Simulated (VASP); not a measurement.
# CaSe (Imm2) in VASP: single point with PBE

Aim: the single point of CaSe with PBE.

Program: VASP 6.6.1. These are calculated values, not measurements. Logs are shortened: lines on timing, memory, paths and dates and some standing lists are left out, and cuts for length are marked.

**1. The cell of the first run**

It takes space group Imm2 (No. 44, orthorhombic). The conventional cell has a = 4.492 Å, b = 4.842 Å, c = 6.600 Å, α = 90.00°, β = 90.00°, γ = 90.00°. Ca (site symmetry mm2) has 4 Se at 2.79 to 2.93 Å within 3.7 Å. Se (site symmetry mm2) has 4 Ca at 2.79 to 2.93 Å within 3.7 Å.

**2. Single point, PBE (strain +0.0750 x Voigt [0, 0, 0, 0, 0, 1])**

Contents of INCAR:

```
SYSTEM = CaSe
ALGO = Normal
EDIFF = 1E-7
ENCUT = 520
GGA = PE
ISIF = 2
ISMEAR = 0
LASPH = .True.
LCHARG = .False.
LREAL = .False.
LWAVE = .False.
NBANDS = 15
NELM = 80
PREC = Accurate
SIGMA = 0.05
```

Contents of KPOINTS:

```
k-points
0
Gamma
  6 6 6
  0 0 0
```

Contents of POSCAR:

```
CaSe
1.0
    0.1237500000      3.3000000000      3.3000000000
    3.3000000000      0.1237500000      3.3000000000
    3.4237500000      3.4237500000      0.0000000000
Ca Se
1 1
Direct
    0.0000000000      0.0000000000      0.0000000000
    0.7500000000      0.7500000000      0.7500000000
```

Potentials or basis: VASP PAW PBE potentials, release 64 (Ca_sv, Se).

Run with:

```
$ cat potpaw_PBE.64/Ca_sv/POTCAR potpaw_PBE.64/Se/POTCAR > POTCAR
$ mpirun -np 1 vasp_std > vasp.out
```

OUTCAR:

```text
SYSTEM = CaSe
   EDIFF = 1E-7
   ENCUT = 520
   GGA = PE
   ISIF = 2
   ISMEAR = 0
   LASPH = .True.
   LREAL = .False.
   NELM = 80
   PREC = Accurate

 ion  position               nearest neighbor table
   1  0.000  0.000  0.000-   2 2.79   2 2.79   2 2.93   2 2.93
   2  0.750  0.750  0.750-   1 2.79   1 2.79   1 2.93   1 2.93

  LATTYP: Found a body centered orthorhombic cell.
 ALAT       =     4.4918958275
 B/A-ratio  =     1.0779220779
 C/A-ratio  =     1.4693127921

  Lattice vectors:

 A1 = (   3.3000000000,   0.1237500000,  -3.3000000000)
 A2 = (  -3.3000000000,  -0.1237500000,  -3.3000000000)
 A3 = (   0.1237500000,   3.3000000000,   3.3000000000)

Analysis of symmetry for initial positions (statically):
=====================================================================
 Subroutine PRICEL returns:
 Original cell was already a primitive cell.

 Routine SETGRP: Setting up the symmetry group for a
 body centered orthorhombic supercell.

 Subroutine GETGRP returns: Found  4 space group operations
 (whereof  4 operations were pure point group operations)
 out of a pool of  8 trial point group operations.

The static configuration has the point symmetry C_2v.

Analysis of symmetry for dynamics (positions and initial velocities):
=====================================================================
 Subroutine PRICEL returns:
 Original cell was already a primitive cell.

 Routine SETGRP: Setting up the symmetry group for a
 body centered orthorhombic supercell.

 Subroutine GETGRP returns: Found  4 space group operations
 (whereof  4 operations were pure point group operations)
 out of a pool of  8 trial point group operations.

The dynamic configuration has the point symmetry C_2v.

 Subroutine INISYM returns: Found  4 space group operations
 (whereof  4 operations are pure point group operations),
 and found     1 'primitive' translations

----------------------------------------------------------------------------------------

                                     Primitive cell

  volume of cell :      71.7729

  direct lattice vectors                    reciprocal lattice vectors
     0.123750000  3.300000000  3.300000000    -0.157418339  0.157418339  0.151515152
     3.300000000  0.123750000  3.300000000     0.157418339 -0.157418339  0.151515152
     3.423750000  3.423750000  0.000000000     0.146038700  0.146038700 -0.151515152

  length of vectors
     4.668545176  4.668545176  4.841913684     0.269291493  0.269291493  0.256147311

[... 85 lines left out ...]
   NFREE  =      0    steps in history (QN), initial steepest desc. (CG)
   ISIF   =      2    stress and relaxation
   ISYM   =      2    0-nonsym 1-usesym 2-fastsym
   POTIM  = 0.5000    time-step for ionic-motion
   TEBEG  =    0.0;   TEEND  =   0.0 temperature during run
   PSTRESS=    0.0 pullay stress
   NELECT =      16.0000    total number of electrons
   NUPDOWN=      -1.0000    fix difference up-down
   EMIN   =  10.00;   EMAX   =-10.00  energy-range for DOS
   EFERMI =   0.00;   METHOD = LEGACY
   ISMEAR =     0;   SIGMA  =   0.05  broadening in eV -4-tet -1-fermi 0-gaus
   EFERMI_NEDOS =   21; number of points for ismear=-14 and -15
   IALGO  =     38    algorithm
   IMIX   =      4    mixing-type and parameters
     AMIX     =   0.40;   BMIX     =  1.00
     AMIX_MAG =   1.60;   BMIX_MAG =  1.00
  volume/ion in A,a.u.               =      35.89       242.17
  Fermi-wavevector in a.u.,A,eV,Ry     =   0.992646  1.875830 13.406460  0.985347
  Thomas-Fermi vector in A             =   2.124473
   LORBIT       =      0    0 simple, 1 ext, 2 COOP (PROOUT), +10 PAW based schemes
   GGA     = PE    functional components
   LHFCALC =     F    Hartree Fock is set to
   AEXX    =    0.0000 exact exchange contribution
   IVDW    =     0    specifies the selected vdW correction
   LEPSILON=     F    determine dielectric tensor
   LRPA    =     F    only Hartree local field effects (RPA)
 non-spin polarized calculation
 Gauss-broadening in eV      SIGMA  =   0.05
  energy-cutoff  :      520.00
  volume of cell :       71.77
 maximum number of plane-waves:      1969
   NGX = 17   NGY = 17   NGZ = 17

 number of electron      16.0000001 magnetization

 Free energy of the ion-electron system (eV)
  ---------------------------------------------------
  ext. energy  EPLUGINS =         0.00000000
  ---------------------------------------------------
  free energy    TOTEN  =        -8.93722186 eV

  energy without entropy =       -8.93722186  energy(sigma->0) =       -8.93722186

 E-fermi :  -0.0255     XC(G=0):  -7.5544

 val. band max:       -0.2828386325   @ k =  -0.3333  -0.3333   0.3333
 cond. band min:       2.7671532449   @ k =   0.0000   0.0000   0.0000
 fundamental gap:      3.0499918775
 Fermi energy:        -0.0254834150

 k-point     1 :       0.0000    0.0000    0.0000
  band No.  band energies     occupation
      1     -39.4917      2.00000
      2     -20.5074      2.00000
      3     -20.5069      2.00000
      4     -20.5050      2.00000
      5     -10.6773      2.00000
      6      -0.5262      2.00000
      7      -0.4678      2.00000
      8      -0.3761      2.00000
      9       2.7672      0.00000
     10       4.9634      0.00000
     11       4.9896      0.00000
     12       6.8844      0.00000
     13       6.9231      0.00000
     14       7.0042      0.00000
[... 401 lines left out ...]
      2     -20.5462      2.00000
      3     -20.5203      2.00000
      4     -20.5144      2.00000
      5     -10.3784      2.00000
      6      -1.4708      2.00000
      7      -0.6793      2.00000
      8      -0.2941      2.00000
      9       3.4103      0.00000
     10       4.7323      0.00000
     11       5.4372      0.00000
     12       5.9561      0.00000
     13       6.0159      0.00000
     14       7.1330      0.00000
     15       8.4158      0.00000

 [... further k-points ...]
[... 5 lines left out ...]
  --------------------------------------------------------------------------------------
  -------------------------------------------------------------------------------------
  Total        0.0678526      0.0678526      0.0760487     -0.8718691      0.0000000      0.0000000
  in kB        1.5146633      1.5146633      1.6976251    -19.4626155      0.0000000      0.0000000
  external PRESSURE =       1.5756506 kB  Pullay stress =       0.0000000 kB

 VOLUME and BASIS-vectors are now :
 -----------------------------------------------------------------------------
  energy-cutoff  :      520.00
  volume of cell :       71.77
      direct lattice vectors                 reciprocal lattice vectors
     0.123750000  3.300000000  3.300000000    -0.157418339  0.157418339  0.151515152
     3.300000000  0.123750000  3.300000000     0.157418339 -0.157418339  0.151515152
     3.423750000  3.423750000  0.000000000     0.146038700  0.146038700 -0.151515152

 POSITION                                       TOTAL-FORCE (eV/Angst)
 -----------------------------------------------------------------------------------
      0.00000      0.00000      0.00000         0.000000      0.000000     -0.391309
      5.13562      5.13562      4.95000        -0.000000     -0.000000      0.391309
 -----------------------------------------------------------------------------------
    total drift:                                0.000000      0.000000      0.000008

  FREE ENERGIE OF THE ION-ELECTRON SYSTEM (eV)
  ---------------------------------------------------
  free  energy   TOTEN  =        -8.9372218647 eV

  energy  without entropy=       -8.9372218647  energy(sigma->0) =       -8.93722186
```

stdout:

```text
POSCAR found type information on POSCAR CaSe
 POSCAR found :  2 types and       2 ions
 scaLAPACK will be used
 LDA part: xc-table for (Slater+PW92), standard interpolation
 POSCAR, INCAR and KPOINTS ok, starting setup
 FFT: planning ... GRIDC
 FFT: planning ... GRID_SOFT
 FFT: planning ... GRID
 WAVECAR not read
 entering main loop
```

Run time: 47 s. Hardware: 1 thread of Intel Xeon Platinum 8488C (Sapphire Rapids), shared host; peak memory 0.22 GiB.

Results:

| Item | Value |
| --- | --- |
| Free energy | -8.9372 eV |
| Pressure | 0.2 GPa |
| Largest force | 0.391 eV/Å |
| Band gap on the k mesh | 3.05 eV, indirect (least direct gap 3.14 eV) |

Forces on the atoms (eV/Å):
```
Ca   0.000  0.000 -0.391
Se   0.000  0.000  0.391
```

Levels at points of the mesh, in eV from the valence-band top:
```
           k point  band 5  band 6  band 7  band 8  band 9  band 10  band 11  band 12
(0.00, 0.00, 0.00)  -10.39   -0.24   -0.18   -0.09    3.05     5.25     5.27     7.17
(0.50, 0.00, 0.00)  -10.12   -1.24   -0.16   -0.09    4.86     5.26     5.47     5.65
(0.50, 0.50, 0.00)  -10.07   -1.31   -0.24   -0.01    3.44     4.87     5.92     5.99
(0.00, 0.00, 0.50)  -10.17   -1.33   -0.11   -0.02    5.02     5.29     5.47     5.72
(0.50, 0.00, 0.50)  -10.06   -1.30   -0.13   -0.12    3.46     4.86     5.95     5.95
```

Caveat: the cell differs from its parent crystal (strain +0.0750 x Voigt [0, 0, 0, 0, 0, 1]). A k mesh can miss the band edges.
